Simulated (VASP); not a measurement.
GaAs, 2 atoms in the cell. The cell holds a slab with vacuum, 2 atoms: a = 4.248 Å, b = 4.248 Å, c = 28.000 Å, α = 90.00°, β = 90.00°, γ = 120.00°. 

- Program: VASP 6.6.1
- Task: single point
- Functional: PBE
- Potentials or basis: VASP PAW PBE potentials, release 64 (Ga_d, As)
- Cutoff: 400 eV
- k mesh: 9 × 9 × 1
- Occupations: gaussian, width 0.02 eV
- Spin: no spin polarisation
- Dipole correction: yes
- Further INCAR settings: ALGO = Normal; EDIFF = 1e-06; NBANDS = 16; NELMDL = -8

Potentials or basis: VASP PAW PBE potentials, release 64 (Ga_d, As).

Launch:

```console
$ cat potpaw_PBE.64/Ga_d/POTCAR potpaw_PBE.64/As/POTCAR > POTCAR
$ mpirun -np 1 vasp_std > vasp.out
```

Hardware: 1 thread of Intel Xeon 8259CL, on a shared host.

Q: Estimate the wall time of this run.

A: Run time: 3.6 min on 1 thread of Intel Xeon 8259CL, on a shared host, peak memory 0.4 GiB. Counts: scf iterations 24, k points 12.
